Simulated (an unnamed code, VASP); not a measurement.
C in VASP and in the unnamed code

```
C
1.0
     0.01985    1.77003    1.77003
     1.77003    0.01985    1.77003
     1.77003    1.77003    0.01985
C
2
Direct
  0.00019 0.00019 0.00019
  0.24981 0.24981 0.24981
```

Change from the starting cell: strained cell.

Alike in both runs: functional PBEsol; k mesh 9 × 9 × 9; occupations gaussian, width 0.02 eV; no spin polarisation.

The unnamed code relaxed the structure, and its values are those at the end. VASP's run is a single point on that final structure, the one shown.

|  | VASP | unnamed code |
| --- | --- | --- |
| version | VASP 6.6.1 | unnamed code |
| potentials or method | VASP PAW PBE potentials, release 64 (C) | scalar-relativistic, plane waves, PAW |
| plane-wave cutoff (eV) | 600 | 600 |
| valence electrons in the cell | 8 | 8 |

The unnamed code gave:

* gap on the k mesh at the Fermi level (eV): 4.10
* least direct gap on the mesh (eV): 5.29
* pressure (GPa): 13.7

Task: Which values does VASP return?

Result: gap on the k mesh at the Fermi level (eV): 4.09; least direct gap on the mesh (eV): 5.29; pressure (GPa): 14.2.

VASP's potentials were made for PBE, not for PBEsol, and the unnamed code warns of the same on its side. The unnamed code's warnings: stress scf threshold loose.

How long it took:

- unnamed code: 0.43 s of wall time on 4 threads of an Intel Xeon 6975P-C (Granite Rapids), started by `dft run input.yaml --threads 4 --pin off --max-ram 10240MiB --backend cpu --events-out ev --progress --plain --runs-dir out`.

Each time is that of a single run on a host shared with other jobs, which can slow it. The unnamed code's time covers its whole relaxation, of 2 steps. The unnamed code was a development build. These times show the scale of the cost.
